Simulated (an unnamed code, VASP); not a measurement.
**One calculation of Sc, two programs**

INCAR

```
SYSTEM = Sc
ALGO = Normal
EDIFF = 1E-6
ENCUT = 500
GGA = PE
GGA_COMPAT = .FALSE.
ISIF = 2
ISMEAR = -1
LASPH = .TRUE.
LCHARG = .FALSE.
LREAL = .FALSE.
LWAVE = .FALSE.
NBANDS = 12
NELM = 120
PREC = Accurate
SIGMA = 0.1
```

Contents of KPOINTS:

```
k-points
0
G
  13 13 13
  0 0 0
```

Contents of POSCAR:

```
Sc
1.0
    0.0000000000      2.3435215566      2.3435215566
    2.3435215566      0.0000000000      2.3435215566
    2.3435215566      2.3435215566      0.0000000000
Sc
1
Direct
    0.0000000000      0.0000000000      0.0000000000
```

Input for the unnamed code:

```yaml
crystal:
  lattice:
    - [0.0, 2.3435215566, 2.3435215566]
    - [2.3435215566, 0.0, 2.3435215566]
    - [2.3435215566, 2.3435215566, 0.0]
  atoms:
    - { symbol: Sc, position: [0.0, 0.0, 0.0] }
hamiltonian:
  xc: pbe
  pseudopotentials:
    kind: paw
    paw:
      Sc: "pseudopotentials/Sc.paw"
basis:
  ecutwfc: 420
  fft_grid_basis: typed
kpoints:
  mp_grid: { grid: [13, 13, 13], shift: [0, 0, 0] }
magnetization:
  spin_polarized: false
scf:
  occupations: { method: fermi_dirac, width: 0.1 }
  lower_state_search: "off"
output:
  stress: true
```

Alike in both runs: task single point; functional PBE; k mesh 13 × 13 × 13; occupations fermi-dirac, width 0.1 eV; no spin polarisation.

|  | VASP | unnamed code |
| --- | --- | --- |
| version | VASP 6.6.1 | unnamed code |
| potentials or method | VASP PAW PBE potentials, release 64 (Sc_sv) | plane waves (420 eV) with PAW, scalar-relativistic |
| plane-wave cutoff (eV) | 500 | 420 |
| valence electrons in the cell | 11 | 11 |

|  | VASP | unnamed code | unnamed code less VASP |
| --- | --- | --- | --- |
| pressure (GPa) | -1.8 | -1.8 | -0.01 |

With one functional, cell and mesh, what is left measures potentials, basis and numerics.

How long it took:

|  | unnamed code | VASP |
| --- | --- | --- |
| wall time | 2.2 s | not given |
| run on | 1 thread | 1 core |
| processor | Intel Xeon Platinum 8259CL (Skylake/Cascade Lake) | Intel Xeon 8259CL |
| launch command | `dft run input.yaml --threads 1 --pin off --max-ram 3584MiB --backend cpu --events-out ev --progress --plain --runs-dir out` | `mpirun -np 1 vasp_std > vasp.out` |

Each time is that of a single run on a shared host, so it is rough. A time includes anything else that the run computed. The unnamed code was a development build.
